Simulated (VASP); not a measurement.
# Hf2C5 (P6/mmm) in VASP: notebook

The runs below take Hf2C5 through single point, with PBE.

Everything below comes from runs of VASP 6.6.1. Logs are shortened: lines on timing, memory, paths and dates and some standing lists are left out, and cuts for length are marked.

**1. The cell of the first run**

Symmetry: P6/mmm, No. 191, hexagonal system. Conventional cell: a = 4.658 Å, b = 4.658 Å, c = 5.737 Å, α = 90.00°, β = 90.00°, γ = 120.00°. Within 2.9 Å of Hf (site symmetry -6m2) lie 5 C at 2.22 to 2.69 Å and 3 Hf at 2.69 Å. C (site symmetry 3m) has 1 C at 1.29 Å within 1.7 Å. Within 3.5 Å of C (site symmetry 6/mmm) lie 6 Hf at 2.69 Å and 12 C at 3.49 Å.

The cell was generated, and may not be a known phase.

**2. Single point, PBE**

INCAR

```
SYSTEM = Hf2C5
  ALGO = Normal
  EDIFF = 1E-6
  ENCUT = 600
  GGA = PE
  GGA_COMPAT = .False.
  ISIF = 2
  ISMEAR = 0
  LASPH = .True.
  LCHARG = .False.
  LREAL = .False.
  LWAVE = .False.
  NBANDS = 29
  NELM = 120
  PREC = Accurate
  SIGMA = 0.2
```

KPOINTS

```
k-points
0
Gamma
  4 4 3
  0 0 0
```

POSCAR

```
Hf2C5
1.0
    4.6582800824     -0.0000000031      0.0000000000
   -2.3291400386      4.0341888909      0.0000000000
    0.0000000000      0.0000000000      5.7374354596
Hf C
2 5
Direct
    0.3333333333      0.6666666667      0.5000000000
    0.6666666667      0.3333333333      0.5000000000
    0.3333333333      0.6666666667      0.8876637675
    0.6666666667      0.3333333333      0.8876637675
    0.6666666667      0.3333333333      0.1123362325
    0.3333333333      0.6666666667      0.1123362325
    0.0000000000      0.0000000000      0.5000000000
```

Potentials or basis: VASP PAW PBE potentials, release 64 (Hf_pv, C).

Run with:

```bash
cat potpaw_PBE.64/Hf_pv/POTCAR potpaw_PBE.64/C/POTCAR > POTCAR
mpirun -np 1 vasp_std > vasp.out
```

OUTCAR:

```text
SYSTEM = Hf2C5
   EDIFF = 1E-6
   ENCUT = 600
   GGA = PE
   ISIF = 2
   ISMEAR = 0
   LASPH = .True.
   LREAL = .False.
   NELM = 120
   PREC = Accurate

 ion  position               nearest neighbor table
   1  0.333  0.667  0.500-   3 2.22   6 2.22   2 2.69   2 2.69   7 2.69   7 2.69   7 2.69   2 2.69

   2  0.667  0.333  0.500-   4 2.22   5 2.22   1 2.69   1 2.69   7 2.69   7 2.69   7 2.69   1 2.69

   3  0.333  0.667  0.888-   6 1.29   1 2.22
   4  0.667  0.333  0.888-   5 1.29   2 2.22
   5  0.667  0.333  0.112-   4 1.29   2 2.22
   6  0.333  0.667  0.112-   3 1.29   1 2.22
   7  0.000  0.000  0.500-   1 2.69   2 2.69   2 2.69   1 2.69   2 2.69   1 2.69

  LATTYP: Found a hexagonal cell.
 ALAT       =     4.6582800824
 C/A-ratio  =     1.2316639099

  Lattice vectors:

 A1 = (   4.6582800824,  -0.0000000031,   0.0000000000)
 A2 = (  -2.3291400386,   4.0341888909,   0.0000000000)
 A3 = (   0.0000000000,   0.0000000000,   5.7374354596)

Analysis of symmetry for initial positions (statically):
=====================================================================
 Subroutine PRICEL returns:
 Original cell was already a primitive cell.

 Routine SETGRP: Setting up the symmetry group for a
 hexagonal supercell.

 Subroutine GETGRP returns: Found 24 space group operations
 (whereof 24 operations were pure point group operations)
 out of a pool of 24 trial point group operations.

The static configuration has the point symmetry D_6h.

Analysis of symmetry for dynamics (positions and initial velocities):
=====================================================================
 Subroutine PRICEL returns:
 Original cell was already a primitive cell.

 Routine SETGRP: Setting up the symmetry group for a
 hexagonal supercell.

 Subroutine GETGRP returns: Found 24 space group operations
 (whereof 24 operations were pure point group operations)
 out of a pool of 24 trial point group operations.

The dynamic configuration has the point symmetry D_6h.

 Subroutine INISYM returns: Found 24 space group operations
 (whereof 24 operations are pure point group operations),
 and found     1 'primitive' translations

----------------------------------------------------------------------------------------

                                     Primitive cell

  volume of cell :     107.8201

  direct lattice vectors                    reciprocal lattice vectors
     4.658280082 -0.000000003  0.000000000     0.214671506  0.123940652  0.000000000
    -2.329140039  4.034188891  0.000000000     0.000000000  0.247881303  0.000000000
     0.000000000  0.000000000  5.737435460     0.000000000  0.000000000  0.174293900

  length of vectors
     4.658280082  4.658280082  5.737435460     0.247881303  0.247881303  0.174293900

  position of ions in fractional coordinates (direct lattice)
     0.333333333  0.666666667  0.500000000
     0.666666667  0.333333333  0.500000000
     0.333333333  0.666666667  0.887663768
     0.666666667  0.333333333  0.887663768
     0.666666667  0.333333333  0.112336232
     0.333333333  0.666666667  0.112336232
     0.000000000  0.000000000  0.500000000

  ion indices of the primitive-cell ions
   primitive index   ion index
                 1           1
                 2           2
                 3           3
                 4           4
                 5           5
                 6           6
                 7           7

----------------------------------------------------------------------------------------

 KPOINTS: k-points

Automatic generation of k-mesh.
 Grid dimensions read from file:
 generate k-points for:    4    4    3

 Generating k-lattice:

  Cartesian coordinates                     Fractional coordinates (reciprocal lattice)
     0.053667876  0.030985163  0.000000000     0.250000000  0.000000000  0.000000000
     0.000000000  0.061970326  0.000000000     0.000000000  0.250000000  0.000000000
     0.000000000  0.000000000  0.058097967     0.000000000  0.000000000  0.333333333

  Length of vectors
     0.061970326  0.061970326  0.058097967

  Shift w.r.t. Gamma in fractional coordinates (k-lattice)
     0.000000000  0.000000000  0.000000000

 Subroutine IBZKPT returns following result:
 ===========================================

 Found      8 irreducible k-points:

 Following reciprocal coordinates:
            Coordinates               Weight
  0.000000  0.000000  0.000000      1.000000
  0.250000  0.000000  0.000000      6.000000
  0.500000  0.000000  0.000000      3.000000
  0.250000  0.250000  0.000000      6.000000
  0.000000  0.000000  0.333333      2.000000
  0.250000  0.000000  0.333333     12.000000
  0.500000  0.000000  0.333333      6.000000
  0.250000  0.250000  0.333333     12.000000
   k-points           NKPTS =      8   k-points in BZ     NKDIM =      8   number of bands    NBANDS=     29
   number of dos      NEDOS =    301   number of ions     NIONS =      7
   total plane-waves  NPLWV =  76800
[... 57 lines left out ...]
  ---------------------------------------------------
  ext. energy  EPLUGINS =         0.00000000
  ---------------------------------------------------
  free energy    TOTEN  =       -53.09394175 eV

  energy without entropy =      -53.00114521  energy(sigma->0) =      -53.04754348

 E-fermi :   2.2002     XC(G=0):  -9.8962

 val. band max:        1.9357677591   @ k =   0.2500   0.2500   0.0000
 cond. band min:       2.2292513334   @ k =   0.2500   0.0000   0.0000
 fundamental gap:      0.2934835743
 Fermi energy:         2.2001851051

 k-point     1 :       0.0000    0.0000    0.0000
  band No.  band energies     occupation
      1     -29.0994      2.00000
      2     -29.0994      2.00000
      3     -28.2794      2.00000
      4     -27.9525      2.00000
      5     -27.9483      2.00000
      6     -27.9483      2.00000
[... 21 lines left out ...]
     28       8.4693      0.00000
     29       8.4693      0.00000

 k-point     2 :       0.2500    0.0000    0.0000
  band No.  band energies     occupation
      1     -29.1516      2.00000
      2     -28.9889      2.00000
      3     -28.2384      2.00000
      4     -28.0722      2.00000
      5     -27.9948      2.00000
      6     -27.8868      2.00000
[... 21 lines left out ...]
     28       7.6329      0.00000
     29       7.8568      0.00000

 k-point     3 :       0.5000    0.0000    0.0000
  band No.  band energies     occupation
      1     -29.1992      2.00000
      2     -28.8380      2.00000
      3     -28.2361      2.00000
      4     -28.1716      2.00000
      5     -28.0628      2.00000
      6     -27.8299      2.00000
[... 21 lines left out ...]
     28       6.7692      0.00000
     29       8.1607      0.00000

 k-point     4 :       0.2500    0.2500    0.0000
  band No.  band energies     occupation
      1     -29.2298      2.00000
      2     -28.7572      2.00000
      3     -28.3158      2.00000
      4     -28.1716      2.00000
      5     -28.0627      2.00000
      6     -27.8002      2.00000
[... 21 lines left out ...]
     28       8.0282      0.00000
     29       8.6108      0.00000

 k-point     5 :       0.0000    0.0000    0.3333
  band No.  band energies     occupation
      1     -29.0994      2.00000
      2     -29.0994      2.00000
      3     -28.2802      2.00000
      4     -27.9528      2.00000
      5     -27.9483      2.00000
      6     -27.9483      2.00000
[... 21 lines left out ...]
     28       6.5259      0.00000
     29       6.5259      0.00000

 k-point     6 :       0.2500    0.0000    0.3333
  band No.  band energies     occupation
      1     -29.1516      2.00000
      2     -28.9889      2.00000
      3     -28.2391      2.00000
      4     -28.0722      2.00000
      5     -27.9952      2.00000
      6     -27.8868      2.00000
[... 21 lines left out ...]
     28       6.6528      0.00000
     29       6.8185      0.00000

 k-point     7 :       0.5000    0.0000    0.3333
  band No.  band energies     occupation
      1     -29.1991      2.00000
      2     -28.8380      2.00000
      3     -28.2360      2.00000
      4     -28.1722      2.00000
      5     -28.0632      2.00000
      6     -27.8299      2.00000
[... 21 lines left out ...]
     28       6.4392      0.00000
     29       6.5651      0.00000

 k-point     8 :       0.2500    0.2500    0.3333
  band No.  band energies     occupation
      1     -29.2298      2.00000
      2     -28.7572      2.00000
      3     -28.3158      2.00000
      4     -28.1722      2.00000
      5     -28.0632      2.00000
      6     -27.8002      2.00000
[... 21 lines left out ...]
     28       7.2479      0.00000
     29       7.4385      0.00000

------------------------ aborting loop because EDIFF is reached ----------------------------------------

  FORCE on cell =-STRESS in cart. coord.  units (eV):
  Direction    XX          YY          ZZ          XY          YZ          ZX
  --------------------------------------------------------------------------------------
  -------------------------------------------------------------------------------------
  Total       -0.0876260     -0.0876260     -0.1841667      0.0000000     -0.0000000     -0.0000000
  in kB       -1.3020990     -1.3020990     -2.7366679      0.0000000     -0.0000000     -0.0000000
  external PRESSURE =      -1.7802886 kB  Pullay stress =       0.0000000 kB

 VOLUME and BASIS-vectors are now :
 -----------------------------------------------------------------------------
  energy-cutoff  :      600.00
  volume of cell :      107.82
      direct lattice vectors                 reciprocal lattice vectors
     4.658280082 -0.000000003  0.000000000     0.214671506  0.123940652  0.000000000
    -2.329140039  4.034188891  0.000000000     0.000000000  0.247881303  0.000000000
     0.000000000  0.000000000  5.737435460     0.000000000  0.000000000  0.174293900

 POSITION                                       TOTAL-FORCE (eV/Angst)
 -----------------------------------------------------------------------------------
      0.00000      2.68946      2.86872        -0.000000      0.000000      0.000000
      2.32914      1.34473      2.86872         0.000000     -0.000000      0.000000
      0.00000      2.68946      5.09291         0.000000     -0.000000     -0.047066
      2.32914      1.34473      5.09291        -0.000000      0.000000     -0.047066
      2.32914      1.34473      0.64452        -0.000000     -0.000000      0.047066
      0.00000      2.68946      0.64452         0.000000      0.000000      0.047066
      0.00000      0.00000      2.86872        -0.000000     -0.000000      0.000000
 -----------------------------------------------------------------------------------
    total drift:                                0.000000     -0.000000      0.000000

  FREE ENERGIE OF THE ION-ELECTRON SYSTEM (eV)
  ---------------------------------------------------
  free  energy   TOTEN  =       -53.0939417500 eV

  energy  without entropy=      -53.0011452100  energy(sigma->0) =      -53.04754348
```

It took 81 s on 1 thread of Intel Xeon 8481C, shared host; peak memory 0.26 GiB.

Results:

```yaml
Free_energy: -53.0939 eV
Pressure: -0.2 GPa
Largest_force: 0.047 eV/Å
Band_gap_on_the_k_mesh: zero (bands 20 and 21 overlap by 0.80 eV)
```

Forces in eV/Å, atoms in the order of the input:
```
Hf   0.000  0.000  0.000
Hf   0.000  0.000  0.000
C    0.000  0.000 -0.047
C    0.000  0.000 -0.047
C    0.000  0.000  0.047
C    0.000  0.000  0.047
C    0.000  0.000  0.000
```

Caveat: the k points lie up to 0.39 Å⁻¹ apart, too coarse for converged energies and pressures of a metal; spin-orbit coupling is left out, which moves the levels of the heavy elements.

**3. Single point, PBE**

This run uses another cell than the first one, of 27.27 Å³/atom.

INCAR

```
SYSTEM = Hf2C5
PREC     = Accurate       ! precision mode
ENCUT    = 600            ! plane-wave cutoff, eV
EDIFF    = 1E-6           ! SCF threshold, eV
ISMEAR   = 0              ! smearing method
SIGMA    = 0.2            ! smearing width, eV
LREAL    = .FALSE.        ! projectors in reciprocal space
LASPH    = .TRUE.         ! aspherical terms in the spheres
NELM     = 120            ! most SCF steps
ALGO     = Normal         ! electronic algorithm
ISIF     = 2              ! what is computed and relaxed
LWAVE    = .FALSE.        ! write WAVECAR
LCHARG   = .TRUE.         ! write CHGCAR
GGA      = PE             ! functional
LELF     = .TRUE.         ! ELF
LVHAR    = .TRUE.       
NBANDS   = 29             ! bands
GGA_COMPAT= .FALSE.
```

KPOINTS

```
Automatic mesh
0
G
  4 4 2
  0 0 0
```

POSCAR

```
Hf2C5
1.0
    4.8378129757      0.0000000032      0.0000000000
   -2.4189064907      4.1896689341      0.0000000000
    0.0000000000      0.0000000000      9.4187228387
Hf C
2 5
Direct
    0.3333333333      0.6666666667      0.0000000000
    0.6666666667      0.3333333333      0.0000000000
    0.0000000000      0.0000000000      0.2828720589
    0.0000000000      0.0000000000      0.7171279411
    0.0000000000      0.0000000000      0.0000000000
    0.0000000000      0.0000000000      0.8563487540
    0.0000000000      0.0000000000      0.1436512460
```

Potentials or basis: VASP PAW PBE potentials, release 64 (Hf_pv, C).

Run with:

```bash
cat potpaw_PBE.64/Hf_pv/POTCAR potpaw_PBE.64/C/POTCAR > POTCAR
mpirun -np 1 vasp_std > vasp.out
```

It took 2.2 min on 1 thread of Intel Xeon (Emerald Rapids), shared host; peak memory 0.36 GiB.

Results (log left out):

| Item | Value |
| --- | --- |
| Free energy | -50.2768 eV |
| Pressure | -0.2 GPa |
| Largest force | 0.065 eV/Å |
| Band gap on the k mesh | zero (bands 20 and 21 overlap by 0.38 eV) |

Forces in eV/Å, atoms in the order of the input:
```
Hf   0.000  0.000  0.000
Hf   0.000  0.000  0.000
C    0.000  0.000  0.048
C    0.000  0.000 -0.048
C    0.000  0.000  0.000
C    0.000  0.000  0.065
C    0.000  0.000 -0.065
```

Stress tensor (GPa, compression positive):
```
-0.34  0.00  0.00
 0.00 -0.34  0.00
 0.00  0.00  0.13
```

Levels at points of the mesh, in eV from the Fermi level:
| k point | band 16 | band 17 | band 18 | band 19 | band 20 | band 21 | band 22 | band 23 |
| --- | --- | --- | --- | --- | --- | --- | --- | --- |
| (0.00, 0.00, 0.00) | -1.52 | -1.11 | -0.04 | -0.04 | 0.01 | 0.01 | 0.15 | 1.05 |
| (0.50, 0.00, 0.00) | -1.41 | -1.01 | -0.89 | -0.48 | 0.31 | 0.65 | 0.66 | 0.85 |
| (0.00, 0.00, 0.50) | -1.39 | -1.25 | -0.03 | -0.03 | 0.01 | 0.01 | 0.15 | 1.05 |
| (0.50, 0.00, 0.50) | -1.26 | -1.17 | -0.87 | -0.47 | 0.31 | 0.65 | 0.65 | 0.86 |

Caveat: the k points lie up to 0.37 Å⁻¹ apart; spin-orbit coupling is left out, which moves the levels of the heavy elements; this functional lacks dispersion, which binds layers or chains, so the pressure and a relaxed spacing across them are unreliable.

**4. Single point, PBE**

This run uses another cell than the first one, of 19.78 Å³/atom.

INCAR

```
  PREC = Accurate
  ENCUT = 600
  EDIFF = 1E-6
  ISMEAR = 0
  SIGMA = 0.2
  LREAL = F
  LASPH = T
  NELM = 120
  ALGO = Normal
  ISIF = 2
  LWAVE = F
  LCHARG = T
  GGA = PE
  LELF = T
  LVHAR = T
  NBANDS = 29
  GGA_COMPAT = F
```

KPOINTS

```
Automatic mesh
0
Gamma
  5 5 2
```

POSCAR

```
Hf2C5
1.0
    4.3420229897      0.0000000000      0.0000000000
   -2.1710114948      3.7603022129      0.0000000000
    0.0000000000      0.0000000000      8.4783499033
Hf C
2 5
Direct
    0.0000000000      0.0000000000      0.5000000000
    0.0000000000      0.0000000000      0.0000000000
    0.5000000000      0.0000000000      0.0000000000
    0.0000000000      0.5000000000      0.0000000000
    0.5000000000      0.5000000000      0.0000000000
    0.0000000000      0.0000000000      0.7411258027
    0.0000000000      0.0000000000      0.2588741973
```

Run with:

```bash
cat potpaw_PBE.64/Hf_pv/POTCAR potpaw_PBE.64/C/POTCAR > POTCAR
mpirun -np 1 vasp_std > vasp.out
```

It took 44 s on 1 thread of Intel Xeon (Emerald Rapids), shared host; peak memory 0.29 GiB.

Results (log left out):

- Free energy: -46.8778 eV
- Pressure: 0.9 GPa
- Largest force: 0.036 eV/Å
- Band gap on the k mesh: zero (bands 20 and 21 overlap by 1.41 eV)

Forces on the atoms (eV/Å):
```
Hf   0.000  0.000  0.000
Hf   0.000  0.000  0.000
C    0.000  0.000  0.000
C    0.000  0.000  0.000
C    0.000  0.000  0.000
C    0.000  0.000 -0.036
C    0.000  0.000  0.036
```

Stress tensor (GPa, compression positive):
```
0.89 0.00 0.00
0.00 0.89 0.00
0.00 0.00 0.99
```

Levels at points of the mesh, in eV from the Fermi level:
```csv
k point,band 16,band 17,band 18,band 19,band 20,band 21,band 22,band 23,band 24,band 25
"(0.00, 0.00, 0.00)",-1.90,-1.52,-0.84,-0.84,1.03,1.03,1.43,1.62,1.62,1.64
"(0.00, 0.00, 0.50)",-1.65,-0.75,-0.37,-0.30,-0.30,0.04,0.04,1.52,1.52,1.75
```

Caveat: the k points lie up to 0.37 Å⁻¹ apart, too coarse for converged energies and pressures of a metal; spin-orbit coupling is left out, which moves the levels of the heavy elements.

**5. Single point, PBE**

This run uses another cell than the first one, of 15.47 Å³/atom.

INCAR

```
ALGO = Normal
EDIFF = 1E-6
ENCUT = 600
GGA = PE
GGA_COMPAT = F
ISIF = 2
ISMEAR = 0
LASPH = T
LCHARG = F
LREAL = F
LWAVE = F
NBANDS = 29
NELM = 120
PREC = Accurate
SIGMA = 0.2
```

KPOINTS

```
k-points
0
Gamma
  4 4 3
```

POSCAR

```
Hf2C5
1.0
    4.6689659455      0.0000000000      0.0000000000
   -2.3344829728      4.0434431182      0.0000000000
    0.0000000000      0.0000000000      5.7377585567
Hf C
2 5
Direct
    0.3333333333      0.6666666667      0.0000000000
    0.6666666667      0.3333333333      0.0000000000
    0.3333333333      0.6666666667      0.3877613100
    0.3333333333      0.6666666667      0.6122386900
    0.6666666667      0.3333333333      0.6122386900
    0.6666666667      0.3333333333      0.3877613100
    0.0000000000      0.0000000000      0.0000000000
```

Run with:

```bash
cat potpaw_PBE.64/Hf_pv/POTCAR potpaw_PBE.64/C/POTCAR > POTCAR
mpirun -np 1 vasp_std > vasp.out
```

Run time: 28 s. Hardware: 1 thread of Intel Xeon 8481C, shared host; peak memory 0.26 GiB.

Results (log left out):

```
Free energy            : -53.0933 eV
Pressure               : -0.4 GPa
Largest force          : 0.105 eV/Å
Band gap on the k mesh : zero (bands 20 and 21 overlap by 0.78 eV)
```

Forces in eV/Å, atoms in the order of the input:
```
Hf   0.000  0.000  0.000
Hf   0.000  0.000  0.000
C    0.000  0.000 -0.105
C    0.000  0.000  0.105
C    0.000  0.000  0.105
C    0.000  0.000 -0.105
C    0.000  0.000  0.000
```

Stress tensor (GPa, compression positive):
```
-0.42  0.00  0.00
 0.00 -0.42  0.00
 0.00  0.00 -0.33
```

Levels at points of the mesh, in eV from the Fermi level:
| k point | band 16 | band 17 | band 18 | band 19 | band 20 | band 21 | band 22 | band 23 | band 24 | band 25 |
| --- | --- | --- | --- | --- | --- | --- | --- | --- | --- | --- |
| (0.00, 0.00, 0.00) | -2.80 | -2.80 | -0.51 | -0.51 | -0.30 | -0.30 | 0.23 | 0.31 | 1.66 | 1.66 |
| (0.50, 0.00, 0.00) | -2.38 | -2.19 | -1.32 | -1.09 | -0.84 | -0.48 | 0.31 | 1.40 | 2.32 | 2.50 |

Caveat: the k points lie up to 0.39 Å⁻¹ apart, too coarse for converged energies and pressures of a metal; spin-orbit coupling is left out, which moves the levels of the heavy elements.

**6. Overview**

```csv
cell,k mesh,gap on the mesh (eV),pressure (GPa),largest force (eV/Å)
"a = 4.658, b = 4.658, c = 5.737 Å, angles 90.0, 90.0, 120.0°, 7 atoms, atomic positions A",4 × 4 × 3,none,-0.2,0.05
"a = 4.838, b = 4.838, c = 9.419 Å, angles 90.0, 90.0, 120.0°, 7 atoms, atomic positions B",4 × 4 × 2,none,-0.2,0.06
"a = 4.342, b = 4.342, c = 8.478 Å, angles 90.0, 90.0, 120.0°, 7 atoms, atomic positions C",5 × 5 × 2,none,0.9,0.04
"a = 4.669, b = 4.669, c = 5.738 Å, angles 90.0, 90.0, 120.0°, 7 atoms, atomic positions A",4 × 4 × 3,none,-0.4,0.10
```

Alike in all rows: task single point; level PBE; potentials or basis VASP PAW PBE potentials, release 64 (Hf_pv, C); no spin polarisation; cutoff (eV) 600; smearing gaussian 0.2 eV.

Caveats: all runs use coarse meshes; spin-orbit coupling is left out, which moves the levels of the heavy elements; this functional lacks dispersion, which binds layers or chains, so the pressure and a relaxed spacing across them are unreliable (at least some runs).

Total energies depend on the potentials used, so only differences within one code and one set of settings carry meaning.

The gap in the log of VASP goes by the Fermi energy; the results here count the filled bands.